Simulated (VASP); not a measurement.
Write the native input for VASP 6.6.1 that does the following.

```
Task                   : single point
Functional             : PBE
Potentials or basis    : VASP PAW PBE potentials, release 64 (Be, Zn, O)
Cutoff                 : 600 eV
k mesh                 : 6 × 6 × 4
Occupations            : gaussian, width 0.1 eV
Spin                   : collinear spin, ferromagnetic start
Starting moments       : [0.0, 0.0, 0.0, 0.0, 0.0, 1.0] μB
Dipole correction      : no
Further INCAR settings : ALGO = Normal; EDIFF = 1e-06; NBANDS = 41
```

The structure of BeZn4O lies in POSCAR:

```
BeZn4O
1.0
    4.2066230205      0.0000000000      0.0000000000
   -2.1033115102      3.6430423999      0.0000000000
    0.0000000000      0.0000000000      5.4837475250
Be Zn O
1 4 1
Direct
    0.0000000000      0.0000000000      0.0000000000
    0.3333333333      0.6666666667      0.0000000000
    0.6666666667      0.3333333333      0.0000000000
    0.3333333333      0.6666666667      0.5000000000
    0.6666666667      0.3333333333      0.5000000000
    0.0000000000      0.0000000000      0.5000000000
```

The cell was generated, and may not be a known phase.

One way to write it, as run:

INCAR

```
ALGO = Normal
EDIFF = 1E-6
ENCUT = 600
GGA = PE
GGA_COMPAT = F
ISIF = 2
ISMEAR = 0
ISPIN = 2
LASPH = T
LCHARG = F
LORBIT = 11
LREAL = F
LWAVE = F
MAGMOM = 0 0 0 0 0 1
NBANDS = 41
NELM = 200
PREC = Accurate
SIGMA = 0.1
```

KPOINTS

```
k-points
0
Gamma
  6 6 4
```

Potentials or basis: VASP PAW PBE potentials, release 64 (Be, Zn, O).

Run with:

```bash
$ cat potpaw_PBE.64/Be/POTCAR potpaw_PBE.64/Zn/POTCAR potpaw_PBE.64/O/POTCAR > POTCAR
$ mpirun -np 1 vasp_std > vasp.out
```

Results of the run:

```json
{
  "Pressure": "0.4 GPa",
  "Band gap on the k mesh": "zero (filled and empty bands overlap)",
  "Net moment": "0.00 μB per cell",
  "Valence electrons inside the program's atomic spheres": "Be 0.85; Zn 10.91, 10.70 (each value once); O 4.80"
}
```

Wall time 3.5 min on 1 thread of Oxide Virtual Turin-like Processor, on a shared host, peak memory 0.32 GiB.
